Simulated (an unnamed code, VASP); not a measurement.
Two plane-wave programs on HPbNO4

Contents of POSCAR:

```
HPbNO4
1.0
    3.8570700000      0.0017800000     -0.0365800000
    0.1735300000      4.3343600000     -0.0164700000
    0.7580300000      0.8387300000      5.8766200000
H Pb N O
1 1 1 4
Direct
    0.6151100000      0.8955900000      0.1984400000
    0.6459700000      0.4465100000      0.9168500000
    0.7147400000      0.2381000000      0.5005800000
    0.1695800000      0.4700700000      0.7776800000
    0.6291900000      0.9704500000      0.4984500000
    0.5642400000      0.9258300000      0.0384900000
    0.7802200000      0.4225000000      0.3195100000
```

INCAR.step1

```
PREC = Accurate
ENCUT = 1000
EDIFF = 1E-5
ISMEAR = -1
SIGMA = 0.05
LREAL = False
LASPH = True
NELM = 120
ALGO = Normal
ISIF = 2
LWAVE = True
LCHARG = False
NBANDS = 31
GGA = PE
GGA_COMPAT = False
```

File INCAR.step2:

```
PREC = Accurate
ENCUT = 1000
EDIFF = 1E-6
ISMEAR = -1
SIGMA = 0.05
LREAL = False
LASPH = True
NELM = 120
ALGO = Normal
ISIF = 2
LWAVE = False
LCHARG = False
GGA = PE
LHFCALC = True
HFSCREEN = 0.2079
PRECFOCK = Normal
NBANDS = 31
ISTART = 1
GGA_COMPAT = False
```

File KPOINTS:

```
Automatic mesh
0
Gamma
  3 3 2
```

input.yaml

```yaml
crystal:
  lattice:
    - [3.85707, 0.00178, -0.03658]
    - [0.17353, 4.33436, -0.01647]
    - [0.75803, 0.83873, 5.87662]
  atoms:
    - { symbol: H, position: [0.61511, 0.89559, 0.19844] }
    - { symbol: Pb, position: [0.64597, 0.44651, 0.91685] }
    - { symbol: "N", position: [0.71474, 0.2381, 0.50058] }
    - { symbol: O, position: [0.16958, 0.47007, 0.77768] }
    - { symbol: O, position: [0.62919, 0.97045, 0.49845] }
    - { symbol: O, position: [0.56424, 0.92583, 0.03849] }
    - { symbol: O, position: [0.78022, 0.4225, 0.31951] }
hamiltonian:
  xc: hse06
  pseudopotentials: { kind: paw }
kpoints:
  mp_grid: { grid: [3, 3, 2] }
scf:
  occupations: { method: fermi_dirac, width: 0.05 }
output:
  forces: true
  stress: true
  eigenvalues: true
  write_density: true
  write_potential: true
  elf: true
  volumetric_format: npy
```

Alike in both runs: task single point; functional HSE06; k mesh 3 × 3 × 2; occupations fermi-dirac, width 0.05 eV; no spin polarisation.

|  | VASP | unnamed code |
| --- | --- | --- |
| version | VASP 6.6.1 | unnamed code |
| potentials or method | VASP PAW PBE potentials, release 64 (H_h, Pb_d, N_h, O_h) | unnamed-code PAW |
| plane-wave cutoff (eV) | 1000 | 420 |
| valence electrons in the cell | 44 | 44 |

```tsv
	VASP	unnamed code	unnamed code less VASP
gap on the k mesh at the Fermi level (eV)	0.73	0.73	-0.006
least direct gap on the mesh (eV)	0.82	0.81	-0.010
rms of the force components (eV/Å)	0.447	0.469	+0.0219
```

Atom by atom the forces differ by 0.023 eV/Å (rms over components). With one functional, cell and mesh, what is left measures potentials, basis and numerics.

The k mesh is coarse, so the values compare programs but aren't converged. Spin-orbit coupling is off throughout. Noted on the unnamed code's run: odd divisions of the mesh miss points on the zone boundary, where band edges often lie, so the gap on the mesh can be too wide.

Time and hardware:

|  | VASP | unnamed code |
| --- | --- | --- |
| wall time | not given | 8.3 s |
| run on | 1 core | 8 threads |
| processor | AMD EPYC 9R14 (Zen 4) | AMD EPYC 9R45 (Zen 5) |
| launch command | `mpirun -np 1 vasp_std > vasp.out` | `dft run input.yaml --threads 8 --pin off --max-ram 20480MiB --backend cpu --events-out ev --progress --plain --runs-dir out` |

Each run was timed once on a shared host, so it is rough. A run may also have computed things that aren't shown. The unnamed code was a development build.
